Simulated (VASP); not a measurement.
# PtSO in VASP: single point with r2SCAN+D4

Aim: the single point of PtSO with r2SCAN+D4.

All numbers are computed with VASP 6.6.1; they aren't measurements. Logs are shortened: lines on timing, memory, paths and dates and some standing lists are left out, and cuts for length are marked.

### 1 The cell of the first run

The cell holds a slab with vacuum, 3 atoms: a = 3.342 Å, b = 3.342 Å, c = 29.503 Å, α = 90.00°, β = 90.00°, γ = 120.00°.

### 2 Single point, r2SCAN+D4

Input file POSCAR:

```
PtSO
1.0
    3.3419073799      0.0000000000      0.0000000000
   -1.6709536899      2.8941766881      0.0000000000
    0.0000000000      0.0000000000     29.5033824832
Pt O S
1 1 1
Direct
    0.3333333333      0.6666666667      0.3043151448
    0.6666666667      0.3333333333      0.3459197958
    0.6666666667      0.3333333333      0.2649143652
```

Input file INCAR.step1:

```
ALGO     = Normal         # electronic algorithm
DIPOL    = 0.5 0.5 0.305
EDIFF    = 1E-5           # SCF threshold, eV
ENCUT    = 580            # plane-wave cutoff, eV
GGA      = PE             # functional
GGA_COMPAT= F            
IDIPOL   = 3            
ISMEAR   = 0              # smearing method
LASPH    = T              # aspherical terms in the spheres
LCHARG   = F              # write CHGCAR
LDIPOL   = T            
LREAL    = F              # projectors in reciprocal space
LWAVE    = T              # write WAVECAR
NBANDS   = 18             # bands
NELM     = 120            # most SCF steps
NELMDL   = -8           
PREC     = Accurate       # precision mode
SIGMA    = 0.01           # smearing width, eV
```

Input file INCAR.step2:

```
ALGO     = Normal         # electronic algorithm
DIPOL    = 0.5 0.5 0.305
EDIFF    = 1E-6           # SCF threshold, eV
ENCUT    = 580            # plane-wave cutoff, eV
GGA_COMPAT= F            
IDIPOL   = 3            
ISIF     = 2              # what is computed and relaxed
ISMEAR   = 0              # smearing method
ISTART   = 1            
IVDW     = 13             # dispersion correction
LASPH    = T              # aspherical terms in the spheres
LCHARG   = F              # write CHGCAR
LDIPOL   = T            
LMIXTAU  = T            
LREAL    = F              # projectors in reciprocal space
LWAVE    = F              # write WAVECAR
METAGGA  = R2SCAN         # meta-GGA
NBANDS   = 18             # bands
NELM     = 120            # most SCF steps
PREC     = Accurate       # precision mode
SIGMA    = 0.01           # smearing width, eV
VDW_A1   = 0.51559235   
VDW_A2   = 5.77342911   
VDW_S6   = 1.0          
VDW_S8   = 0.6018749
```

Input file KPOINTS:

```
k-points
0
Gamma
  6 6 1
```

Potentials or basis: VASP PAW PBE potentials, release 64 (Pt, O, S).

Started as:

```bash
$ cat potpaw_PBE.64/Pt/POTCAR potpaw_PBE.64/O/POTCAR potpaw_PBE.64/S/POTCAR > POTCAR
$ cp INCAR.step1 INCAR
$ mpirun -np 1 vasp_std > vasp.out
$ cp INCAR.step2 INCAR
$ mpirun -np 1 vasp_std > vasp.out
```

OUTCAR:

```text
EDIFF = 1E-6
   ENCUT = 580
   ISIF = 2
   ISMEAR = 0
   ISTART = 1
   IVDW = 13
   LASPH = T
   LREAL = F
   METAGGA = R2SCAN
   NELM = 120
   PREC = Accurate

 ion  position               nearest neighbor table
   1  0.333  0.667  0.304-   3 2.25   3 2.25   3 2.25   2 2.29   2 2.29   2 2.29
   2  0.667  0.333  0.346-   1 2.29   1 2.29   1 2.29
   3  0.667  0.333  0.265-   1 2.25   1 2.25   1 2.25

  LATTYP: Found a hexagonal cell.
 ALAT       =     3.3419073799
 C/A-ratio  =     8.8283064518

  Lattice vectors:

 A1 = (   3.3419073799,   0.0000000000,   0.0000000000)
 A2 = (  -1.6709536899,   2.8941766881,   0.0000000000)
 A3 = (   0.0000000000,   0.0000000000,  29.5033824832)

Analysis of symmetry for initial positions (statically):
=====================================================================
 Subroutine PRICEL returns:
 Original cell was already a primitive cell.

 Routine SETGRP: Setting up the symmetry group for a
 hexagonal supercell.

 Subroutine GETGRP returns: Found  6 space group operations
 (whereof  6 operations were pure point group operations)
 out of a pool of 24 trial point group operations.

The static configuration has the point symmetry C_3v.

Analysis of symmetry for dynamics (positions and initial velocities):
=====================================================================
 Subroutine PRICEL returns:
 Original cell was already a primitive cell.

 Routine SETGRP: Setting up the symmetry group for a
 hexagonal supercell.

 Subroutine GETGRP returns: Found  6 space group operations
 (whereof  6 operations were pure point group operations)
 out of a pool of 24 trial point group operations.

The dynamic configuration has the point symmetry C_3v.

 Subroutine INISYM returns: Found  6 space group operations
 (whereof  6 operations are pure point group operations),
 and found     1 'primitive' translations

----------------------------------------------------------------------------------------

                                     Primitive cell

  volume of cell :     285.3588

  direct lattice vectors                    reciprocal lattice vectors
     3.341907380  0.000000000  0.000000000     0.299230316  0.172760703  0.000000000
    -1.670953690  2.894176688  0.000000000     0.000000000  0.345521407  0.000000000
     0.000000000  0.000000000 29.503382483     0.000000000  0.000000000  0.033894419

  length of vectors
     3.341907380  3.341907380 29.503382483     0.345521407  0.345521407  0.033894419

  position of ions in fractional coordinates (direct lattice)
     0.333333333  0.666666667  0.304315145
[... 69 lines left out ...]
   ISYM   =      2    0-nonsym 1-usesym 2-fastsym
   POTIM  = 0.5000    time-step for ionic-motion
   TEBEG  =    0.0;   TEEND  =   0.0 temperature during run
   PSTRESS=    0.0 pullay stress
   NELECT =      22.0000    total number of electrons
   NUPDOWN=      -1.0000    fix difference up-down
   EMIN   =  10.00;   EMAX   =-10.00  energy-range for DOS
   EFERMI =   0.00;   METHOD = LEGACY
   ISMEAR =     0;   SIGMA  =   0.01  broadening in eV -4-tet -1-fermi 0-gaus
   EFERMI_NEDOS =   21; number of points for ismear=-14 and -15
   IALGO  =     38    algorithm
   IMIX   =      4    mixing-type and parameters
     AMIX     =   0.40;   BMIX     =  1.00
     AMIX_MAG =   1.60;   BMIX_MAG =  1.00
  volume/ion in A,a.u.               =      95.12       641.90
  Fermi-wavevector in a.u.,A,eV,Ry     =   0.696763  1.316692  6.605345  0.485479
  Thomas-Fermi vector in A             =   1.779904
   LORBIT       =      0    0 simple, 1 ext, 2 COOP (PROOUT), +10 PAW based schemes
   METAGGA = R2SCAN    functional components
   LHFCALC =     F    Hartree Fock is set to
   AEXX    =    0.0000 exact exchange contribution
   IVDW    =    13    specifies the selected vdW correction
   LEPSILON=     F    determine dielectric tensor
   LRPA    =     F    only Hartree local field effects (RPA)
 non-spin polarized calculation
 Gauss-broadening in eV      SIGMA  =   0.01
  energy-cutoff  :      580.00
  volume of cell :      285.36
 maximum number of plane-waves:      9199
 NGX is ok and might be reduce to    28
   NGX = 13   NGY = 13   NGZ =115

 number of electron      21.9999997 magnetization

 dipolmoment           0.000000      0.000000      0.181533 electrons x Angstroem

 Free energy of the ion-electron system (eV)
  ---------------------------------------------------
  ext. energy  EPLUGINS =         0.00000000
  ---------------------------------------------------
  free energy    TOTEN  =       -64.39333668 eV

  energy without entropy =      -64.39333668  energy(sigma->0) =      -64.39333668

 E-fermi :  -4.4222     XC(G=0):  -2.1281

 val. band max:       -4.5173584348   @ k =   0.1667   0.0000   0.0000
 cond. band min:      -3.8411512140   @ k =   0.1667   0.1667   0.0000
 fundamental gap:      0.6762072208
 Fermi energy:        -4.4221836552

 k-point     1 :       0.0000    0.0000    0.0000
  band No.  band energies     occupation
      1     -23.0895      2.00000
      2     -20.0567      2.00000
      3     -11.6042      2.00000
      4     -11.0806      2.00000
      5     -11.0806      2.00000
      6      -9.1156      2.00000
[... 124 lines left out ...]
      5      -9.8506      2.00000
      6      -8.9801      2.00000
[... 10 lines left out ...]
     17       5.9275      0.00000
     18       6.0668      0.00000

------------------------ aborting loop because EDIFF is reached ----------------------------------------

 vacuum level on the upper side and lower side of the slab       (xc-potential included)         1.661        -1.679

  DFT-D4 for vdW energy calculation

  Edisp (eV):   -0.21804

  FORCE on cell =-STRESS in cart. coord.  units (eV):
  Direction    XX          YY          ZZ          XY          YZ          ZX
  --------------------------------------------------------------------------------------
  -------------------------------------------------------------------------------------
  Total      -0.13167    -0.13167    -0.00714    -0.00000     0.00000    -0.00000
  in kB      -0.73929    -0.73929    -0.04009    -0.00000     0.00000    -0.00000
  external pressure =       -0.51 kB  Pullay stress =        0.00 kB

 VOLUME and BASIS-vectors are now :
 -----------------------------------------------------------------------------
  energy-cutoff  :      580.00
  volume of cell :      285.36
      direct lattice vectors                 reciprocal lattice vectors
     3.341907380  0.000000000  0.000000000     0.299230316  0.172760703  0.000000000
    -1.670953690  2.894176688  0.000000000     0.000000000  0.345521407  0.000000000
     0.000000000  0.000000000 29.503382483     0.000000000  0.000000000  0.033894419

 POSITION                                       TOTAL-FORCE (eV/Angst)
 -----------------------------------------------------------------------------------
     -0.00000      1.92945      8.97833        -0.000000      0.000000     -0.032018
      1.67095      0.96473     10.20580         0.000000     -0.000000      0.022437
      1.67095      0.96473      7.81587        -0.000000      0.000000      0.009581
 -----------------------------------------------------------------------------------
    total drift:                                0.000000      0.000000      0.000573

  FREE ENERGIE OF THE ION-ELECTRON SYSTEM (eV)
  ---------------------------------------------------
  free  energy   TOTEN  =       -64.6113790863 eV

  energy  without entropy=      -64.6113790863  energy(sigma->0) =      -64.61137909

 vacuum level on the upper side and lower side of the slab         3.637         0.241
```

It took 7.7 min on 1 thread of Intel Xeon (Emerald Rapids), shared host; peak memory 0.51 GiB.

Results:

```yaml
Free_energy: -64.6114 eV
Largest_force: 0.032 eV/Å
Band_gap_on_the_k_mesh: 0.68 eV (least direct gap 0.93 eV)
Dispersion_energy_per_atom: -0.073 eV
```

Forces in eV/Å, atoms in the order of the input:
```
Pt   0.000  0.000 -0.032
O    0.000  0.000  0.022
S    0.000  0.000  0.010
```

Caveat: the PAW data sets were made with another functional, which shifts forces and pressure a little; spin-orbit coupling is left out, which moves the levels of the heavy elements.
